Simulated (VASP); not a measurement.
# MnMo3S8 (Cmcm) in VASP: single point with PBEsol

Aim: the single point of MnMo3S8 with PBEsol.

All numbers are computed with VASP 6.6.1; they aren't measurements. Logs are shortened: lines on timing, memory, paths and dates and some standing lists are left out, and cuts for length are marked.

## Step 1: The cell of the first run

It takes space group Cmcm (No. 63, orthorhombic). Conventional cell: a = 6.338 Å, b = 10.978 Å, c = 12.324 Å, α = 90.00°, β = 90.00°, γ = 90.00°. Within 3.2 Å of Mn (site symmetry m2m) lie 6 S at 2.41 Å and 6 Mo at 3.17 Å. Mo (site symmetry m) has 6 S at 2.39 to 2.40 Å and 4 Mo at 3.14 to 3.20 Å and 2 Mn at 3.17 Å within 3.2 Å. Mo (site symmetry m2m) has 6 S at 2.39 to 2.40 Å and 4 Mo at 3.14 to 3.20 Å and 2 Mn at 3.17 Å within 3.2 Å. S (site symmetry m) has 2 Mo at 2.39 Å and 1 Mn at 2.41 Å and 7 S at 3.10 to 3.20 Å within 3.2 Å. Within 3.2 Å of S (site symmetry 1) lie 2 Mo at 2.39 Å and 1 Mn at 2.41 Å and 7 S at 3.11 to 3.20 Å. Within 3.2 Å of S (site symmetry m) lie 3 Mo at 2.40 Å and 7 S at 3.07 to 3.17 Å.

## Step 2: Single point, PBEsol

Input file INCAR:

```
PREC = Accurate
ENCUT = 520
EDIFF = 1E-6
ISMEAR = 0
SIGMA = 0.05
LREAL = Auto
LASPH = T
NELM = 100
ALGO = Normal
ISIF = 2
LWAVE = F
LCHARG = F
GGA = PS
NBANDS = 121
```

Input file KPOINTS:

```
regular mesh
0
Gamma
  3 3 2
```

Input file POSCAR:

```
MnMo3S8
1.0
    6.3379961000      0.0000000000      0.0000000000
   -3.1689980000      5.4888656000      0.0000000000
    0.0000000000      0.0000000000     12.3240000000
Mn Mo S
2 6 16
Direct
    0.1652037291      0.3347962709      0.2500000000
    0.3347962709      0.1652037291      0.7500000000
    0.1682928667      0.8357149796      0.2500000000
    0.6642850204      0.3317071333      0.2500000000
    0.6640239175      0.8359760825      0.2500000000
    0.3317071333      0.6642850204      0.7500000000
    0.8357149796      0.1682928667      0.7500000000
    0.8359760825      0.6640239175      0.7500000000
    0.1663035218      0.3336964782      0.6241904734
    0.1663256106      0.8289341983      0.6239526715
    0.6710658017      0.3336743894      0.6239526715
    0.6678440982      0.8321559018      0.6252818046
    0.3336964782      0.1663035218      0.1241904734
    0.3336743894      0.6710658017      0.1239526715
    0.8289341983      0.1663256106      0.1239526715
    0.8321559018      0.6678440982      0.1252818046
    0.1663035218      0.3336964782      0.8758095266
    0.1663256106      0.8289341983      0.8760473285
    0.6710658017      0.3336743894      0.8760473285
    0.6678440982      0.8321559018      0.8747181954
    0.3336964782      0.1663035218      0.3758095266
    0.3336743894      0.6710658017      0.3760473285
    0.8289341983      0.1663256106      0.3760473285
    0.8321559018      0.6678440982      0.3747181954
```

Potentials or basis: VASP PAW PBE potentials, release 64 (Mn_pv, Mo_sv, S).

Run with:

```sh
> cat potpaw_PBE.64/Mn_pv/POTCAR potpaw_PBE.64/Mo_sv/POTCAR potpaw_PBE.64/S/POTCAR > POTCAR
> mpirun -np 1 vasp_std > vasp.out
```

OUTCAR:

```text
PREC = Accurate
   ENCUT = 520
   EDIFF = 1E-6
   ISMEAR = 0
   LREAL = Auto
   LASPH = T
   NELM = 100
   ISIF = 2
   GGA = PS

 ion  position               nearest neighbor table
   1  0.165  0.335  0.250-  14 2.41  22 2.41  15 2.41  23 2.41  13 2.41  21 2.41   3 3.17   4 3.17
                             5 3.17   5 3.17   3 3.17   4 3.17
   2  0.335  0.165  0.750-  10 2.41  18 2.41  11 2.41  19 2.41   9 2.41  17 2.41   6 3.17   7 3.17
                             8 3.17   8 3.17   6 3.17   7 3.17
   3  0.168  0.836  0.250-  14 2.39  22 2.39  21 2.39  13 2.39  16 2.40  24 2.40   5 3.14   4 3.14
                             1 3.17   1 3.17   4 3.19   5 3.20
   4  0.664  0.332  0.250-  15 2.39  23 2.39  21 2.39  13 2.39  16 2.40  24 2.40   5 3.14   3 3.14
                             1 3.17   1 3.17   3 3.19   5 3.20
   5  0.664  0.836  0.250-  15 2.39  23 2.39  22 2.39  14 2.39  16 2.40  24 2.40   4 3.14   3 3.14
                             1 3.17   1 3.17   4 3.20   3 3.20
   6  0.332  0.664  0.750-  10 2.39  18 2.39  17 2.39   9 2.39  12 2.40  20 2.40   8 3.14   7 3.14
                             2 3.17   2 3.17   7 3.19   8 3.20
   7  0.836  0.168  0.750-  11 2.39  19 2.39  17 2.39   9 2.39  12 2.40  20 2.40   8 3.14   6 3.14
                             2 3.17   2 3.17   6 3.19   8 3.20
   8  0.836  0.664  0.750-  11 2.39  19 2.39  18 2.39  10 2.39  12 2.40  20 2.40   7 3.14   6 3.14
                             2 3.17   2 3.17   7 3.20   6 3.20
   9  0.166  0.334  0.624-   6 2.39   7 2.39   2 2.41
  10  0.166  0.829  0.624-   6 2.39   8 2.39   2 2.41
  11  0.671  0.334  0.624-   7 2.39   8 2.39   2 2.41
  12  0.668  0.832  0.625-   7 2.40   6 2.40   8 2.40
  13  0.334  0.166  0.124-   3 2.39   4 2.39   1 2.41
  14  0.334  0.671  0.124-   3 2.39   5 2.39   1 2.41
[... 8 lines left out ...]
  23  0.829  0.166  0.376-   4 2.39   5 2.39   1 2.41
  24  0.832  0.668  0.375-   4 2.40   3 2.40   5 2.40

  LATTYP: Found a hexagonal cell.
 ALAT       =     6.3379961000
 C/A-ratio  =     1.9444631719

  Lattice vectors:

 A1 = (   6.3379961000,   0.0000000000,   0.0000000000)
 A2 = (  -3.1689980000,   5.4888656000,   0.0000000000)
 A3 = (   0.0000000000,   0.0000000000,  12.3240000000)

Analysis of symmetry for initial positions (statically):
=====================================================================
 Subroutine PRICEL returns:
 Original cell was already a primitive cell.

 Routine SETGRP: Setting up the symmetry group for a
 hexagonal supercell.

 Subroutine GETGRP returns: Found  8 space group operations
 (whereof  2 operations were pure point group operations)
 out of a pool of 24 trial point group operations.

The static configuration has the point symmetry C_2 .
 The point group associated with its full space group is D_2h.

Analysis of symmetry for dynamics (positions and initial velocities):
=====================================================================
 Subroutine PRICEL returns:
 Original cell was already a primitive cell.

 Routine SETGRP: Setting up the symmetry group for a
 hexagonal supercell.

 Subroutine GETGRP returns: Found  8 space group operations
 (whereof  2 operations were pure point group operations)
 out of a pool of 24 trial point group operations.

The dynamic configuration has the point symmetry C_2 .
 The point group associated with its full space group is D_2h.

 Subroutine INISYM returns: Found  8 space group operations
 (whereof  2 operations are pure point group operations),
 and found     1 'primitive' translations

----------------------------------------------------------------------------------------

                                     Primitive cell

  volume of cell :     428.7323

  direct lattice vectors                    reciprocal lattice vectors
     6.337996100  0.000000000  0.000000000     0.157778576  0.091093502  0.000000000
    -3.168998000  5.488865600  0.000000000     0.000000000  0.182187008  0.000000000
     0.000000000  0.000000000 12.324000000     0.000000000  0.000000000  0.081142486

  length of vectors
     6.337996100  6.337996048 12.324000000     0.182187006  0.182187008  0.081142486

  position of ions in fractional coordinates (direct lattice)
     0.165203729  0.334796271  0.250000000
     0.334796271  0.165203729  0.750000000
     0.168292867  0.835714980  0.250000000
     0.664285020  0.331707133  0.250000000
     0.664023918  0.835976082  0.250000000
     0.331707133  0.664285020  0.750000000
[... 16 lines left out ...]
     0.828934198  0.166325611  0.376047329
     0.832155902  0.667844098  0.374718195

  ion indices of the primitive-cell ions
   primitive index   ion index
                 1           1
                 2           2
                 3           3
                 4           4
                 5           5
                 6           6
[... 16 lines left out ...]
                23          23
                24          24

----------------------------------------------------------------------------------------

 KPOINTS: regular mesh

Automatic generation of k-mesh.
 Grid dimensions read from file:
 generate k-points for:    3    3    2

 Generating k-lattice:

  Cartesian coordinates                     Fractional coordinates (reciprocal lattice)
     0.052592859  0.030364501  0.000000000     0.333333333 -0.000000000  0.000000000
     0.000000000  0.060729003  0.000000000     0.000000000  0.333333333  0.000000000
     0.000000000  0.000000000  0.040571243     0.000000000  0.000000000  0.500000000

  Length of vectors
     0.060729002  0.060729003  0.040571243

  Shift w.r.t. Gamma in fractional coordinates (k-lattice)
     0.000000000  0.000000000  0.000000000

 Subroutine IBZKPT returns following result:
 ===========================================

 Found      8 irreducible k-points:

 Following reciprocal coordinates:
            Coordinates               Weight
  0.000000  0.000000  0.000000      1.000000
  0.333333  0.000000  0.000000      4.000000
 -0.333333  0.333333  0.000000      2.000000
  0.333333  0.333333  0.000000      2.000000
  0.000000  0.000000  0.500000      1.000000
  0.333333  0.000000  0.500000      4.000000
 -0.333333  0.333333  0.500000      2.000000
  0.333333  0.333333  0.500000      2.000000
   k-points           NKPTS =      8   k-points in BZ     NKDIM =      8   number of bands    NBANDS=    121
   number of dos      NEDOS =    301   number of ions     NIONS =     24
   total plane-waves  NPLWV = 221184
   dimension x,y,z NGX =    48 NGY =   48 NGZ =   96
   dimension x,y,z NGXF=    96 NGYF=   96 NGZF=  192
   ions per type =               2   6  16
   NGX,Y,Z   is equivalent  to a cutoff of  12.59, 12.59, 12.95 a.u.
   NGXF,Y,Z  is equivalent  to a cutoff of  25.18, 25.18, 25.90 a.u.
 SYSTEM =  unknown system
   PREC   = accura    normal or accurate (medium, high low for compatibility)
   ISTART =      0    job   : 0-new  1-cont  2-samecut
   ICHARG =      2    charge: 1-file 2-atom 10-const
   ISPIN  =      1    spin polarized calculation?
   LNONCOLLINEAR =      F non collinear calculations
   LSORBIT =      F    spin-orbit coupling
   LASPH  =      T    aspherical Exc in radial PAW
   ENCUT  =  520.0 eV  38.22 Ry    6.18 a.u.  11.78 11.78 22.91*2*pi/ulx,y,z
   NELM   =    100;   NELMIN=  2; NELMDL= -5     # of ELM steps
   EDIFF  = 0.1E-05   stopping-criterion for ELM
   LREAL  =      T    real-space projection
   EDIFFG = 0.1E-04   stopping-criterion for IOM
   NSW    =      0    number of steps for IOM
   IBRION =     -1    ionic relax: 0-MD 1-quasi-New 2-CG
   NFREE  =      0    steps in history (QN), initial steepest desc. (CG)
   ISIF   =      2    stress and relaxation
   ISYM   =      2    0-nonsym 1-usesym 2-fastsym
   POTIM  = 0.5000    time-step for ionic-motion
   TEBEG  =    0.0;   TEEND  =   0.0 temperature during run
   PSTRESS=    0.0 pullay stress
   NELECT =     206.0000    total number of electrons
   NUPDOWN=      -1.0000    fix difference up-down
   EMIN   =  10.00;   EMAX   =-10.00  energy-range for DOS
   EFERMI =   0.00;   METHOD = LEGACY
   ISMEAR =     0;   SIGMA  =   0.05  broadening in eV -4-tet -1-fermi 0-gaus
   EFERMI_NEDOS =   21; number of points for ismear=-14 and -15
   IALGO  =     38    algorithm
   IMIX   =      4    mixing-type and parameters
     AMIX     =   0.40;   BMIX     =  1.00
     AMIX_MAG =   1.60;   BMIX_MAG =  1.00
  volume/ion in A,a.u.               =      17.86       120.55
  Fermi-wavevector in a.u.,A,eV,Ry     =   1.282238  2.423078 22.369789  1.644133
  Thomas-Fermi vector in A             =   2.414561
   LORBIT       =      0    0 simple, 1 ext, 2 COOP (PROOUT), +10 PAW based schemes
   GGA     = PS    functional components
   LHFCALC =     F    Hartree Fock is set to
   AEXX    =    0.0000 exact exchange contribution
   IVDW    =     0    specifies the selected vdW correction
   LEPSILON=     F    determine dielectric tensor
   LRPA    =     F    only Hartree local field effects (RPA)
 non-spin polarized calculation
 Gauss-broadening in eV      SIGMA  =   0.05
  energy-cutoff  :      520.00
  volume of cell :      428.73
 maximum number of plane-waves:     11595
   NGX = 23   NGY = 23   NGZ = 45

 number of electron     205.9999973 magnetization

 Free energy of the ion-electron system (eV)
  ---------------------------------------------------
  ext. energy  EPLUGINS =         0.00000000
  ---------------------------------------------------
  free energy    TOTEN  =      -178.52279349 eV

  energy without entropy =     -178.48974629  energy(sigma->0) =     -178.50626989

 E-fermi :   7.4638     XC(G=0): -10.8747

 val. band max:        7.4616941929   @ k =   0.0000   0.0000   0.0000
 cond. band min:       7.4639504699   @ k =   0.0000   0.0000   0.5000
 fundamental gap:      0.0022562771
 Fermi energy:         7.4638001684

 k-point     1 :       0.0000    0.0000    0.0000
  band No.  band energies     occupation
      1     -54.4852      2.00000
      2     -54.4852      2.00000
      3     -54.4565      2.00000
      4     -54.4565      2.00000
      5     -54.4520      2.00000
      6     -54.4520      2.00000
[... 107 lines left out ...]
    114       8.5363      0.00000
    115       8.8945      0.00000

 k-point     2 :       0.3333    0.0000    0.0000
  band No.  band energies     occupation
      1     -54.4786      2.00000
      2     -54.4786      2.00000
      3     -54.4624      2.00000
      4     -54.4624      2.00000
      5     -54.4528      2.00000
      6     -54.4528      2.00000
[... 700 lines left out ...]
 k-point     8 :       0.3333    0.3333    0.5000
  band No.  band energies     occupation
      1     -54.4724      2.00000
      2     -54.4724      2.00000
      3     -54.4676      2.00000
      4     -54.4676      2.00000
      5     -54.4537      2.00000
      6     -54.4537      2.00000
[... 107 lines left out ...]
    114       8.3016      0.00000
    115       8.4600      0.00000
 [bands above 115 left out]

------------------------ aborting loop because EDIFF is reached ----------------------------------------

  FORCE on cell =-STRESS in cart. coord.  units (eV):
  Direction    XX          YY          ZZ          XY          YZ          ZX
  --------------------------------------------------------------------------------------
  -------------------------------------------------------------------------------------
  Total      -14.0084005    -14.0132543    -12.4205933     -0.0042038      0.0000000      0.0000000
  in kB      -52.3495409    -52.3676796    -46.4158887     -0.0157095      0.0000000      0.0000000
  external PRESSURE =     -50.3777031 kB  Pullay stress =       0.0000000 kB

 VOLUME and BASIS-vectors are now :
 -----------------------------------------------------------------------------
  energy-cutoff  :      520.00
  volume of cell :      428.73
      direct lattice vectors                 reciprocal lattice vectors
     6.337996100  0.000000000  0.000000000     0.157778576  0.091093502  0.000000000
    -3.168998000  5.488865600  0.000000000     0.000000000  0.182187008  0.000000000
     0.000000000  0.000000000 12.324000000     0.000000000  0.000000000  0.081142486

 POSITION                                       TOTAL-FORCE (eV/Angst)
 -----------------------------------------------------------------------------------
     -0.01391      1.83765      3.08100         0.051975     -0.030008      0.000000
      1.59841      0.90678      9.24300        -0.051975      0.030008      0.000000
     -1.58174      4.58713      3.08100        -0.273062     -0.117163      0.000000
      3.15906      1.82070      3.08100        -0.035065      0.295060      0.000000
      1.55937      4.58856      3.08100         0.239937     -0.138527      0.000000
     -0.00276      3.64617      9.24300         0.273062      0.117163      0.000000
[... 16 lines left out ...]
      4.72670      0.91294      4.63441         0.745628      0.438659     -0.662008
      3.15780      3.66571      4.61803         0.009938     -0.005737     -0.005199
 -----------------------------------------------------------------------------------
    total drift:                                0.000000      0.000000      0.000000

  FREE ENERGIE OF THE ION-ELECTRON SYSTEM (eV)
  ---------------------------------------------------
  free  energy   TOTEN  =      -178.5227934940 eV

  energy  without entropy=     -178.4897462871  energy(sigma->0) =     -178.50626989
```

It took 34 min on 1 thread of AMD EPYC 7R43 (Zen 3), shared host; peak memory 0.59 GiB.

What came out:

```yaml
Free_energy: -178.5228 eV
Pressure: -5.0 GPa
Largest_force: 1.089 eV/Å
Band_gap_on_the_k_mesh: zero (bands 103 and 104 overlap by 0.24 eV)
```

Forces in eV/Å, atoms in the order of the input:
```
Mn   0.052 -0.030  0.000
Mn  -0.052  0.030  0.000
Mo  -0.273 -0.117  0.000
Mo  -0.035  0.295  0.000
Mo   0.240 -0.139  0.000
Mo   0.273  0.117  0.000
Mo   0.035 -0.295  0.000
Mo  -0.240  0.139  0.000
S    0.738 -0.426  0.664
S    0.007  0.865  0.662
S   -0.746 -0.439  0.662
S   -0.010  0.006  0.005
S   -0.738  0.426  0.664
S   -0.007 -0.865  0.662
S    0.746  0.439  0.662
S    0.010 -0.006  0.005
S    0.738 -0.426 -0.664
S    0.007  0.865 -0.662
S   -0.746 -0.439 -0.662
S   -0.010  0.006 -0.005
S   -0.738  0.426 -0.664
S   -0.007 -0.865 -0.662
S    0.746  0.439 -0.662
S    0.010 -0.006 -0.005
```

Caveat: the k points lie up to 0.38 Å⁻¹ apart; the PAW data sets were made with another functional, which shifts forces and pressure a little; this functional lacks dispersion, which binds layers or chains, so the pressure and a relaxed spacing across them are unreliable; the run has no spin polarisation; semilocal functionals often make such compounds metallic where correlation or magnetic order opens a gap, which also shifts bond lengths. With open d or f shells a metallic result of PBEsol can be an artefact of self-interaction; +U or a hybrid may open a gap.
